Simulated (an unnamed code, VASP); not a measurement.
**One calculation of Ta2N, two programs**

The input INCAR:

```
SYSTEM = Ta2N
PREC     = Accurate       ! precision mode
ENCUT    = 600            ! plane-wave cutoff, eV
EDIFF    = 1E-7           ! SCF threshold, eV
ISMEAR   = 0              ! smearing method
SIGMA    = 0.15           ! smearing width, eV
LREAL    = .FALSE.        ! projectors in reciprocal space
LASPH    = .TRUE.         ! aspherical terms in the spheres
NELM     = 80             ! most SCF steps
ALGO     = Normal         ! electronic algorithm
ISIF     = 3              ! what is computed and relaxed
LWAVE    = .FALSE.        ! write WAVECAR
LCHARG   = .FALSE.        ! write CHGCAR
GGA      = PE             ! functional
IBRION   = 2              ! ionic algorithm
NSW      = 100            ! ionic steps
EDIFFG   = -0.01          ! ionic threshold
```

File KPOINTS:

```
Automatic mesh
0
G
  12 12 8
  0 0 0
```

The input POSCAR:

```
Ta2N
1.0
    2.9138466106      0.0677795395      0.0666070263
   -1.3982245023      2.7005159753     -0.0059635902
    0.1048543988      0.0496973537      5.0139862605
Ta N
2 1
Direct
    0.6727220902      0.3324202913      0.7467776409
    0.3333761573      0.6655959700      0.2528670834
   -0.0060982475      0.0019837387      0.0003552757
```

Input for the unnamed code:

```yaml
crystal:
  lattice:
    - [2.9138466106, 0.0677795395, 0.0666070263]
    - [-1.3982245023, 2.7005159753, -0.0059635902]
    - [0.1048543988, 0.0496973537, 5.0139862605]
  atoms:
    - { symbol: Ta, position: [0.6727220902, 0.3324202913, 0.7467776409] }
    - { symbol: Ta, position: [0.3333761573, 0.66559597, 0.2528670834] }
    - { symbol: "N", position: [-0.0060982475, 0.0019837387, 0.0003552757] }
basis:
  ecutwfc: 420
kpoints:
  mp_grid: { grid: [12, 12, 8] }
hamiltonian:
  xc: pbe
scf:
  occupations: { method: gaussian, width: 0.15 }
output:
  forces: true
  stress: true
  eigenvalues: true
relax:
  adjacent_minimum: "off"
  f_tol: 0.01
  max_steps: 80
  cell: { stress_tol: 0.1 }
```

Change from the starting cell: all atoms moved at random, sigma 0.02 Å a component, cell strained at random, sigma 0.03; relaxed back.

Alike in both runs: task relaxation of cell and atoms; functional PBE; k mesh 12 × 12 × 8; occupations gaussian, width 0.15 eV; no spin polarisation.

|  | VASP | unnamed code |
| --- | --- | --- |
| version | VASP 6.6.1 | unnamed code |
| potentials or method | VASP PAW PBE potentials, release 64 (Ta_pv, N) | scalar-relativistic, plane waves, PAW |
| plane-wave cutoff (eV) | 600 | 420 |
| valence electrons in the cell | 27 | 31 |

```tsv
	VASP	unnamed code	unnamed code less VASP
gap on the k mesh at the Fermi level, each at its own relaxed structure (eV)	none	none	-
relaxed volume (Å³/atom)	13.58	13.57	-0.015
relaxed length of the cell vector where the two differ most in proportion (Å)	4.876	4.872	-0.0040
```

A gap of «none» marks a metal or a gap that the smearing closes. VASP's potentials hold 27 valence electrons a cell and the unnamed code's 31, so a difference there can come from the potentials and not from the codes.

Neither program's run includes spin-orbit coupling.

Run times:

- unnamed code: 207 s of wall time on 2 threads of an Arm Neoverse V1, started by `dft run input.yaml --threads 2 --pin off --max-ram 5120MiB --backend cpu --events-out ev --progress --plain --runs-dir out`.

Each time is that of a single run on a shared host, so it is rough. The unnamed code's time covers its whole relaxation, of 8 steps. The unnamed code was a development build.
